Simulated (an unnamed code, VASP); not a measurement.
**One calculation of Pt, two programs**

File INCAR:

```
SYSTEM = Pt
PREC = Accurate
ENCUT = 570
EDIFF = 1E-6
ISMEAR = -1
SIGMA = 0.1
LREAL = .FALSE.
LASPH = .TRUE.
NELM = 120
ALGO = Normal
ISIF = 2
LWAVE = .FALSE.
LCHARG = .FALSE.
NBANDS = 25
GGA_COMPAT = .FALSE.
```

KPOINTS

```
Automatic mesh
0
G
  15 15 8
  0 0 0
```

File POSCAR:

```
Pt
1.0
    2.8195485356      0.0000000000      0.0000000000
   -1.4097742678      2.4418006590      0.0000000000
    0.0000000000      0.0000000000      4.8363483339
Pt
2
Direct
    0.3333333333      0.6666666667      0.2500000000
    0.6666666667      0.3333333333      0.7500000000
```

Input for the unnamed code:

```yaml
crystal:
  lattice:
    - [2.8195485356, 0.0, 0.0]
    - [-1.4097742678, 2.441800659, 0.0]
    - [0.0, 0.0, 4.8363483339]
  atoms:
    - { symbol: Pt, position: [0.3333333333, 0.6666666667, 0.25] }
    - { symbol: Pt, position: [0.6666666667, 0.3333333333, 0.75] }
hamiltonian:
  xc: lda
  pseudopotentials:
    kind: paw
    paw:
      Pt: "pseudopotentials/Pt.paw"
basis:
  ecutwfc: 420
  fft_grid_basis: typed
kpoints:
  mp_grid: { grid: [15, 15, 8], shift: [0, 0, 0] }
magnetization:
  spin_polarized: false
scf:
  occupations: { method: fermi_dirac, width: 0.1 }
  lower_state_search: "off"
output:
  stress: true
```

Alike in both runs: task single point; functional LDA; k mesh 15 × 15 × 8; occupations fermi-dirac, width 0.1 eV; no spin polarisation.

|  | VASP | unnamed code |
| --- | --- | --- |
| version | VASP 6.6.1 | unnamed code |
| potentials or method | VASP PAW LDA potentials, release 64 (Pt_sv_GW) | plane waves (420 eV) with PAW, scalar-relativistic |
| plane-wave cutoff (eV) | 570 | 420 |
| valence electrons in the cell | 36 | 36 |

|  | VASP | unnamed code | unnamed code less VASP |
| --- | --- | --- | --- |
| pressure (GPa) | -25.4 | -25.0 | +0.39 |
| traceless stress, the component that is largest in VASP (GPa) | 1.52 | 1.75 | +0.227 |

The unnamed code warns that its potentials were made for another functional, while VASP's fit it. LDA's correlation is that of Perdew and Zunger in VASP and of Perdew and Wang (1992) in the unnamed code.

Neither program's run includes spin-orbit coupling.

Run times:

|  | unnamed code | VASP |
| --- | --- | --- |
| wall time | 3 s | not given |
| run on | 2 threads | 1 core |
| processor | Intel Xeon Platinum 8375C (Ice Lake) | Intel Xeon 6975P-C (Granite Rapids) |
| launch command | `dft run input.yaml --threads 2 --pin off --max-ram 5120MiB --backend cpu --events-out ev --progress --plain --runs-dir out` | `mpirun -np 1 vasp_std > vasp.out` |

Each run was timed once on a host shared with other jobs, which can slow it. A run may also have computed things that aren't shown. The unnamed code was a development build.
